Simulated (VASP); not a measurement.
# InSb in VASP: further runs, part 2 of 2

VASP 6.6.1. Earlier steps stand in the parts before.

**4. Single point, PBEsol (strain -0.030 along x and y, +0.000 along z)**

INCAR

```
SYSTEM = InSb
PREC = Accurate
ENCUT = 520
EDIFF = 1E-7
ISMEAR = 0
SIGMA = 0.15
LREAL = .False.
LASPH = .True.
NELM = 100
ALGO = Normal
ISIF = 2
LWAVE = .False.
LCHARG = .True.
GGA = PS
LELF = .True.
LVHAR = .True.
NBANDS = 16
```

KPOINTS

```
regular mesh
0
Gamma
  12 12 12
  0 0 0
```

POSCAR

```
InSb
1.0
    0.0000000000      3.1419270000      3.2391000000
    3.1419270000      0.0000000000      3.2391000000
    3.1419270000      3.1419270000      0.0000000000
In Sb
1 1
Direct
    0.0000000000      0.0000000000      0.0000000000
    0.7500000000      0.7500000000      0.7500000000
```

Potentials or basis: VASP PAW PBE potentials, release 64 (In_d, Sb).

The run is started by

```bash
> cat potpaw_PBE.64/In_d/POTCAR potpaw_PBE.64/Sb/POTCAR > POTCAR
> mpirun -np 1 vasp_std > vasp.out
```

OUTCAR:

```text
SYSTEM = InSb
   PREC = Accurate
   ENCUT = 520
   EDIFF = 1E-7
   ISMEAR = 0
   LREAL = .False.
   LASPH = .True.
   NELM = 100
   ISIF = 2
   GGA = PS

 ion  position               nearest neighbor table
   1  0.000  0.000  0.000-   2 2.75   2 2.75   2 2.75   2 2.75
   2  0.750  0.750  0.750-   1 2.75   1 2.75   1 2.75   1 2.75

  LATTYP: Found a body centered tetragonal cell.
 ALAT       =     4.4433557754
 C/A-ratio  =     1.4579521262

  Lattice vectors:

 A1 = (  -3.1419270000,   0.0000000000,   3.2391000000)
 A2 = (   3.1419270000,   0.0000000000,   3.2391000000)
 A3 = (   0.0000000000,   3.1419270000,  -3.2391000000)

Analysis of symmetry for initial positions (statically):
=====================================================================
 Subroutine PRICEL returns:
 Original cell was already a primitive cell.

 Routine SETGRP: Setting up the symmetry group for a
 body centered tetragonal supercell.

 Subroutine GETGRP returns: Found  8 space group operations
 (whereof  8 operations were pure point group operations)
 out of a pool of 16 trial point group operations.

The static configuration has the point symmetry D_2d.

Analysis of symmetry for dynamics (positions and initial velocities):
=====================================================================
 Subroutine PRICEL returns:
 Original cell was already a primitive cell.

 Routine SETGRP: Setting up the symmetry group for a
 body centered tetragonal supercell.

 Subroutine GETGRP returns: Found  8 space group operations
 (whereof  8 operations were pure point group operations)
 out of a pool of 16 trial point group operations.

The dynamic configuration has the point symmetry D_2d.

 Subroutine INISYM returns: Found  8 space group operations
 (whereof  8 operations are pure point group operations),
 and found     1 'primitive' translations

----------------------------------------------------------------------------------------

                                     Primitive cell

  volume of cell :      63.9509
[... 110 lines left out ...]
  volume/ion in A,a.u.               =      31.98       215.78
  Fermi-wavevector in a.u.,A,eV,Ry     =   1.072878  2.027445 15.661207  1.151066
  Thomas-Fermi vector in A             =   2.208661
   LORBIT       =      0    0 simple, 1 ext, 2 COOP (PROOUT), +10 PAW based schemes
   GGA     = PS    functional components
   LHFCALC =     F    Hartree Fock is set to
   AEXX    =    0.0000 exact exchange contribution
   IVDW    =     0    specifies the selected vdW correction
   LEPSILON=     F    determine dielectric tensor
   LRPA    =     F    only Hartree local field effects (RPA)
 non-spin polarized calculation
 Gauss-broadening in eV      SIGMA  =   0.15
  energy-cutoff  :      520.00
  volume of cell :       63.95
 maximum number of plane-waves:      1745
 NGX is ok and might be reduce to    36

 number of electron      18.0000003 magnetization

 Free energy of the ion-electron system (eV)
  ---------------------------------------------------
  ext. energy  EPLUGINS =         0.00000000
  ---------------------------------------------------
  free energy    TOTEN  =        -7.63234728 eV

  energy without entropy =       -7.63213656  energy(sigma->0) =       -7.63224192

 E-fermi :   5.7863     XC(G=0):  -9.1340

 val. band max:        5.7236623189   @ k =   0.0000   0.0000   0.0000
 cond. band min:       6.2019909882   @ k =   0.5000   0.0000   0.0000
 fundamental gap:      0.4783286693
 Fermi energy:         5.7862695940

 k-point     1 :       0.0000    0.0000    0.0000
  band No.  band energies     occupation
      1      -9.0600      2.00000
      2      -9.0541      2.00000
      3      -9.0541      2.00000
      4      -8.9518      2.00000
      5      -8.9500      2.00000
      6      -5.5238      2.00000
[... 433 lines left out ...]
      3      -9.0231      2.00000
      4      -8.9525      2.00000
      5      -8.9501      2.00000
      6      -3.8157      2.00000
[... 8 lines left out ...]
     15      13.9583      0.00000
     16      14.1894      0.00000

 [... further k-points ...]

------------------------ aborting loop because EDIFF is reached ----------------------------------------

  FORCE on cell =-STRESS in cart. coord.  units (eV):
  Direction    XX          YY          ZZ          XY          YZ          ZX
  --------------------------------------------------------------------------------------
  -------------------------------------------------------------------------------------
  Total        1.7685067      1.7685067      1.4260039      0.0000000      0.0000000      0.0000000
  in kB       44.3068379     44.3068379     35.7260293      0.0000000      0.0000000      0.0000000
  external PRESSURE =      41.4465684 kB  Pullay stress =       0.0000000 kB

 VOLUME and BASIS-vectors are now :
 -----------------------------------------------------------------------------
  energy-cutoff  :      520.00
  volume of cell :       63.95
      direct lattice vectors                 reciprocal lattice vectors
     0.000000000  3.141927000  3.239100000    -0.159138007  0.159138007  0.154363867
     3.141927000  0.000000000  3.239100000     0.159138007 -0.159138007  0.154363867
     3.141927000  3.141927000  0.000000000     0.159138007  0.159138007 -0.154363867

 POSITION                                       TOTAL-FORCE (eV/Angst)
 -----------------------------------------------------------------------------------
      0.00000      0.00000      0.00000         0.000000      0.000000     -0.000000
      4.71289      4.71289      4.85865        -0.000000     -0.000000      0.000000
 -----------------------------------------------------------------------------------
    total drift:                                0.000000      0.000000     -0.000000

  FREE ENERGIE OF THE ION-ELECTRON SYSTEM (eV)
  ---------------------------------------------------
  free  energy   TOTEN  =        -7.6323472845 eV

  energy  without entropy=       -7.6321365578  energy(sigma->0) =       -7.63224192
```

Wall time 3.8 min (1 thread of Intel Xeon Platinum 8375C at 2.90GHz (Ice Lake), shared host); peak memory 0.33 GiB.

What came out:

| Item | Value |
| --- | --- |
| Free energy | -7.6323 eV |
| Pressure | 4.1 GPa |
| Band gap on the k mesh | 0.03 eV |

Stress tensor (GPa, compression positive):
```
4.43 0.00 0.00
0.00 4.43 0.00
0.00 0.00 3.57
```

Levels at points of the mesh, in eV from the valence-band top:
```
           k point  band 7  band 8  band 9  band 10  band 11  band 12
(0.00, 0.00, 0.00)   -0.17    0.00    0.00     0.03     2.84     2.84
(0.50, 0.00, 0.00)   -6.02   -1.28   -1.06     0.51     3.65     3.81
(0.50, 0.50, 0.00)   -6.38   -2.43   -2.43     1.20     1.32     8.42
(0.50, 0.00, 0.50)   -6.23   -2.61   -2.59     1.03     1.08     8.33
```

Caveat: the cell differs from its parent crystal (strain -0.030 along x and y, +0.000 along z); the cell stands under pressure; the smearing spreads over this small gap; semilocal functionals underestimate gaps, and a narrow one can read as zero; the PAW data sets were made with another functional, which shifts forces and pressure a little; spin-orbit coupling is left out, which moves the levels of the heavy elements.

**5. Single point, PBEsol (strain -0.015 along x and y, -0.030 along z)**

INCAR, as its differences from that of step 4:

```diff
@@ -8,3 +8,3 @@
 LASPH = .True.
-NELM = 100
+NELM = 60
 ALGO = Normal
```

KPOINTS is that of step 4.

POSCAR

```
InSb
1.0
    0.0000000000      3.1905135000      3.1419270000
    3.1905135000      0.0000000000      3.1419270000
    3.1905135000      3.1905135000      0.0000000000
In Sb
1 1
Direct
    0.0000000000      0.0000000000      0.0000000000
    0.7500000000      0.7500000000      0.7500000000
```

Potentials or basis: VASP PAW PBE potentials, release 64 (In_d, Sb).

The run is started by

```bash
> cat potpaw_PBE.64/In_d/POTCAR potpaw_PBE.64/Sb/POTCAR > POTCAR
> mpirun -np 1 vasp_std > vasp.out
```

OUTCAR:

```text
SYSTEM = InSb
   PREC = Accurate
   ENCUT = 520
   EDIFF = 1E-7
   ISMEAR = 0
   LREAL = .False.
   LASPH = .True.
   NELM = 60
   ISIF = 2
   GGA = PS

 ion  position               nearest neighbor table
   1  0.000  0.000  0.000-   2 2.75   2 2.75   2 2.75   2 2.75
   2  0.750  0.750  0.750-   1 2.75   1 2.75   1 2.75   1 2.75

  LATTYP: Found a body centered tetragonal cell.
 ALAT       =     4.5120674626
 C/A-ratio  =     1.3926773152

  Lattice vectors:

[... 645 lines left out ...]

  FORCE on cell =-STRESS in cart. coord.  units (eV):
  Direction    XX          YY          ZZ          XY          YZ          ZX
  --------------------------------------------------------------------------------------
  -------------------------------------------------------------------------------------
  Total        1.6028196      1.6028196      1.7567999      0.0000000      0.0000000      0.0000000
  in kB       40.1465266     40.1465266     44.0033368      0.0000000      0.0000000      0.0000000
  external PRESSURE =      41.4321300 kB  Pullay stress =       0.0000000 kB

 VOLUME and BASIS-vectors are now :
 -----------------------------------------------------------------------------
  energy-cutoff  :      520.00
  volume of cell :       63.97
      direct lattice vectors                 reciprocal lattice vectors
     0.000000000  3.190513500  3.141927000    -0.156714585  0.156714585  0.159138007
     3.190513500  0.000000000  3.141927000     0.156714585 -0.156714585  0.159138007
     3.190513500  3.190513500  0.000000000     0.156714585  0.156714585 -0.159138007

 POSITION                                       TOTAL-FORCE (eV/Angst)
 -----------------------------------------------------------------------------------
      0.00000      0.00000      0.00000        -0.000000     -0.000000     -0.000000
      4.78577      4.78577      4.71289         0.000000      0.000000      0.000000
 -----------------------------------------------------------------------------------
    total drift:                               -0.000000     -0.000000      0.000001

  FREE ENERGIE OF THE ION-ELECTRON SYSTEM (eV)
  ---------------------------------------------------
  free  energy   TOTEN  =        -7.6353077811 eV

  energy  without entropy=       -7.6350990987  energy(sigma->0) =       -7.63520344
```

OSZICAR:

```text
N       E                     dE             d eps       ncg     rms          rms(c)
DAV:   1     0.113229765917E+03    0.11323E+03   -0.79991E+03  5216   0.114E+03
DAV:   2    -0.617499375300E+00   -0.11385E+03   -0.11017E+03  5808   0.285E+02
DAV:   3    -0.759254830290E+01   -0.69750E+01   -0.69465E+01  6704   0.725E+01
DAV:   4    -0.778623089243E+01   -0.19368E+00   -0.19365E+00  6584   0.136E+01
DAV:   5    -0.779640758393E+01   -0.10177E-01   -0.10177E-01  8024   0.258E+00    0.450E+00
DAV:   6    -0.766367965970E+01    0.13273E+00   -0.18041E-01  7544   0.737E+00    0.255E+00
DAV:   7    -0.763581506735E+01    0.27865E-01   -0.76836E-02  7288   0.299E+00    0.655E-01
DAV:   8    -0.763492993458E+01    0.88513E-03   -0.85619E-03  6800   0.111E+00    0.312E-01
DAV:   9    -0.763532311679E+01   -0.39318E-03   -0.92998E-04  6360   0.254E-01    0.918E-02
DAV:  10    -0.763528968975E+01    0.33427E-04   -0.55956E-05  6568   0.496E-02    0.390E-02
DAV:  11    -0.763530733423E+01   -0.17644E-04   -0.31586E-05  6184   0.440E-02    0.237E-02
DAV:  12    -0.763530810638E+01   -0.77215E-06   -0.12702E-06  6616   0.677E-03    0.631E-03
DAV:  13    -0.763530779673E+01    0.30966E-06   -0.37915E-07  6496   0.470E-03    0.293E-03
DAV:  14    -0.763530778113E+01    0.15599E-07   -0.22249E-08  5464   0.900E-04
   1 F= -.76353078E+01 E0= -.76352034E+01  d E =-.208682E-03
```

stdout:

```text
POSCAR found type information on POSCAR InSb
 POSCAR found :  2 types and       2 ions
 scaLAPACK will be used
 -----------------------------------------------------------------------------
|                                                                             |
|                                                                             |
|     You enforced a specific xc type in the INCAR file but a different       |
|     I HOPE YOU KNOW WHAT YOU ARE DOING!                                     |
|                                                                             |
 -----------------------------------------------------------------------------

 LDA part: xc-table for (Slater+PW92), standard interpolation
 POSCAR, INCAR and KPOINTS ok, starting setup
 FFT: planning ... GRIDC
 FFT: planning ... GRID_SOFT
 FFT: planning ... GRID
 WAVECAR not read
 entering main loop
```

Wall time 3.2 min (1 thread of Intel Xeon Platinum 8375C at 2.90GHz (Ice Lake), shared host); peak memory 0.32 GiB.

Results:

| Quantity | Value |
| --- | --- |
| Free energy | -7.6353 eV |
| Pressure | 4.1 GPa |
| Band gap on the k mesh | 0.04 eV |

Caveat: the cell differs from its parent crystal (strain -0.015 along x and y, -0.030 along z); the cell stands under pressure; the smearing spreads over this small gap; semilocal functionals underestimate gaps, and a narrow one can read as zero; the PAW data sets were made with another functional, which shifts forces and pressure a little; spin-orbit coupling is left out, which moves the levels of the heavy elements. A k mesh can miss the band edges.

**6. Summary**

```csv
cell,gap on the mesh (eV),pressure (GPa)
"a = 4.649 Å, angles 60.0°, 2 atoms",none,-1.0
"a = 4.718 Å, angles 60.0°, 2 atoms",none,-2.5
"a = 4.513, b = 4.513, c = 4.443 Å, angles 60.5, 60.5, 59.0°, 2 atoms",0.03,4.1
"a = 4.478, b = 4.478, c = 4.512 Å, angles 59.7, 59.7, 60.5°, 2 atoms",0.04,4.1
```

Alike in all rows: task single point; level PBEsol; potentials or basis VASP PAW PBE potentials, release 64 (In_d, Sb); no spin polarisation; k mesh 12 × 12 × 12; cutoff (eV) 520; smearing gaussian 0.15 eV.

Caveats: semilocal functionals underestimate gaps, and a narrow one can read as zero; the PAW data sets were made with another functional, which shifts forces and pressure a little; spin-orbit coupling is left out, which moves the levels of the heavy elements; the cell stands under pressure (at least some runs); the smearing spreads over this small gap (at least some runs).

Total energies depend on the potentials used, so only differences within one code and one set of settings carry meaning.

The gap in the log of VASP goes by the Fermi energy; the results here count the filled bands.